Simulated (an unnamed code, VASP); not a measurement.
## Two plane-wave programs on GaP

```
Ga P
1.0
     0.00000    2.34722    2.34722
     2.34722    0.00000    2.34722
     2.34722    2.34722    0.00000
Ga P
1 1
Direct
  0.00000 0.00000 0.00000
  0.50000 0.50000 0.50000
```

Alike in both runs: task relaxation of cell and atoms; functional LDA; k mesh 14 × 14 × 14; occupations fermi-dirac, width 0.1 eV; no spin polarisation.

|  | VASP | unnamed code |
| --- | --- | --- |
| version | VASP 6.6.1 | unnamed code |
| potentials or method | VASP PAW LDA potentials, release 64 (Ga_d, P) | PAW with the unnamed code's default frozen-core files, scalar-relativistic |
| plane-wave cutoff (eV) | 500 | 420 |
| valence electrons in the cell | 18 | 18 |

```tsv
	VASP	unnamed code	unnamed code less VASP
relaxed volume (Å³/atom)	16.10	16.11	+0.008
relaxed cell length with the largest relative difference (Å)	3.571	3.571	+0.0006
```

LDA's correlation is that of Perdew and Zunger in VASP and of Perdew and Wang (1992) in the unnamed code.

Noted on VASP's run: the volume moved by over 15 %.

Cost of the runs:

|  | VASP | unnamed code |
| --- | --- | --- |
| wall time | not given | 17 s |
| run on | 1 core | 1 thread |
| processor | AMD EPYC 9R45 (Zen 5) | Arm Neoverse V1 |
| launch command | `mpirun -np 1 vasp_std > vasp.out` | `dft run input.yaml --threads 1 --pin off --max-ram 2048MiB --backend cpu --events-out ev --progress --plain --runs-dir out` |

Each run was timed once on a host shared with other jobs, which can slow it. The unnamed code's time covers its whole relaxation, of 8 steps. The unnamed code was a development build.
